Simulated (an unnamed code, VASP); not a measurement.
# Two plane-wave programs on Ca2Al2O

```
Ca Al O
1.0
     4.40017    0.00000    0.00000
     0.00000    4.40017    0.00000
     0.00000    0.00000    7.06781
Ca Al O
2 2 1
Direct
  0.00000 0.50000 0.50000
  0.50000 0.00000 0.50000
  0.50000 0.50000 0.17012
  0.50000 0.50000 0.82988
  0.00000 0.00000 0.00000
```

Change from the starting cell: species swapped into the LaMg2Si2 type (P4/mmm, No. 123).

Alike in both runs: functional PBE; k mesh 4 × 4 × 4; occupations gaussian, width 0.1 eV; no spin polarisation.

The unnamed code relaxed the structure, and its values are those at the end. VASP's run is a single point on that final structure, the one shown.

```csv
,VASP,unnamed code
version,VASP 6.6.1,unnamed code
potentials or method,"VASP PAW PBE potentials, release 64 (Ca_sv, Al, O)","scalar-relativistic, plane waves, PAW"
plane-wave cutoff (eV),520,420
valence electrons in the cell,32,32
```

The unnamed code gave:

* gap on the k mesh at the Fermi level (eV): none
* pressure (GPa): 0.0
* rms of the force components (eV/Å): 0.008

Question: What did VASP give for the same quantities?

Answer: gap on the k mesh at the Fermi level (eV): none; pressure (GPa): 0.0; rms of the force components (eV/Å): 0.010.

A gap of «none» marks a metal or a gap that the smearing closes. With one functional, cell and mesh, what is left measures potentials, basis and numerics.

Run times:

|  | unnamed code | VASP |
| --- | --- | --- |
| wall time | 62 s | not given |
| run on | 1 thread | 1 core |
| processor | Intel Xeon at 2.5 GHz (Skylake/Cascade Lake) | Intel Xeon Platinum 8259CL (Skylake/Cascade Lake) |
| launch command | `dft run input.yaml --threads 1 --pin off --max-ram 2560MiB --backend cpu --events-out ev --progress --plain --runs-dir out` | `mpirun -np 1 vasp_std > vasp.out` |

Each run was timed once on a shared host, so it is rough. The unnamed code's time covers its whole relaxation, of 10 steps. The unnamed code was a development build.
